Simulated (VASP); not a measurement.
Here is a VASP 6.6.1 calculation.

POSCAR

```
Al3Cu2
1.0
    4.0919516368      0.0000000000      0.0000000000
   -2.0459758184      3.5437340685      0.0000000000
    0.0000000000      0.0000000000      4.9927787000
Al Cu
3 2
Direct
    0.0000000000      0.0000000000      0.0000000000
    0.3333333333      0.6666666667      0.3499253500
    0.6666666667      0.3333333333      0.6500746500
    0.3333333333      0.6666666667      0.8395121300
    0.6666666667      0.3333333333      0.1604878700
```

File INCAR.step1:

```
ALGO     = Normal         # electronic algorithm
EDIFF    = 1E-4           # SCF threshold, eV
ENCUT    = 520            # plane-wave cutoff, eV
GGA      = PE             # functional
ISMEAR   = 0              # smearing method
LASPH    = T              # aspherical terms in the spheres
LCHARG   = F              # write CHGCAR
LREAL    = F              # projectors in reciprocal space
LWAVE    = T              # write WAVECAR
NBANDS   = 24             # bands
NELM     = 60             # most SCF steps
PREC     = Accurate       # precision mode
SIGMA    = 0.1            # smearing width, eV
```

The input INCAR.step2:

```
ALGO     = Normal         # electronic algorithm
EDIFF    = 1E-6           # SCF threshold, eV
ENCUT    = 520            # plane-wave cutoff, eV
ISIF     = 2              # what is computed and relaxed
ISMEAR   = 0              # smearing method
ISTART   = 1            
LASPH    = T              # aspherical terms in the spheres
LCHARG   = F              # write CHGCAR
LMIXTAU  = T            
LREAL    = F              # projectors in reciprocal space
LWAVE    = F              # write WAVECAR
METAGGA  = R2SCAN         # meta-GGA
NBANDS   = 24             # bands
NELM     = 60             # most SCF steps
PREC     = Accurate       # precision mode
SIGMA    = 0.1            # smearing width, eV
```

File KPOINTS:

```
k-points
0
Gamma
  3 3 2
```

Potentials or basis: VASP PAW PBE potentials, release 64 (Al, Cu).

Run with:

```bash
$ cat potpaw_PBE.64/Al/POTCAR potpaw_PBE.64/Cu/POTCAR > POTCAR
$ cp INCAR.step1 INCAR
$ mpirun -np 1 vasp_std > vasp.out
$ cp INCAR.step2 INCAR
$ mpirun -np 1 vasp_std > vasp.out
```

(1) Estimate the band gap on the k mesh.

(2) What does it give for the pressure?

## Answers

(1) zero (an odd number of electrons rules out a gap without spin polarisation).

(2) 0.6 GPa.

Caveat: the k points lie up to 0.63 Å⁻¹ apart, too coarse for converged energies and pressures of a metal; the PAW data sets were made with another functional, which shifts forces and pressure a little.

Time and hardware: the r2SCAN single point behind this (5 atoms in its input) took 35 s on one MPI rank of AMD EPYC 9R45 (Zen 5). The host was shared with other jobs, which can slow a run.
